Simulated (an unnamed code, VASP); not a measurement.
## Be2ZnTe3 in VASP and in the unnamed code

```
Be Zn Te
1.0
    -2.05601    2.05601    8.81640
     2.05601   -2.05601    8.81640
     2.05601    2.05601   -8.81640
Be Zn Te
2 1 3
Direct
  0.67120 0.67120 0.00000
  0.32880 0.32880 0.00000
  0.00000 0.00000 0.00000
  0.59356 0.09356 0.50000
  0.25000 0.75000 0.50000
  0.90644 0.40644 0.50000
```

Alike in both runs: task single point; functional PBE; k mesh 6 × 6 × 6; occupations gaussian, width 0.1 eV; no spin polarisation.

```csv
,VASP,unnamed code
version,VASP 6.6.1,unnamed code
potentials or method,"VASP PAW PBE potentials, release 64 (Be, Zn, Te)","scalar-relativistic, plane waves, PAW"
plane-wave cutoff (eV),520,420
valence electrons in the cell,34,64
```

|  | VASP | unnamed code | unnamed code less VASP |
| --- | --- | --- | --- |
| gap on the k mesh at the Fermi level (eV) | 1.98 | 1.99 | +0.010 |
| least direct gap on the mesh (eV) | 1.98 | 1.99 | +0.010 |
| pressure (GPa) | 0.2 | 0.0 | -0.12 |
| rms of the force components (eV/Å) | 0.003 | 0.003 | +0.0002 |

Atom by atom the forces differ by 0.000 eV/Å (rms over components). VASP's potentials hold 34 valence electrons a cell and the unnamed code's 64, so a difference there can come from the potentials and not from the codes.

Spin-orbit coupling is off throughout.

How long it took:

- unnamed code: 4 s of wall time on 4 threads of an Arm Neoverse V2, started by `dft run input.yaml --threads 4 --pin off --max-ram 8192MiB --backend cpu --events-out ev --progress --plain --runs-dir out`.

Each run was timed once on a host shared with other jobs, which can slow it. A run may also have computed things that aren't shown. The unnamed code was a development build.
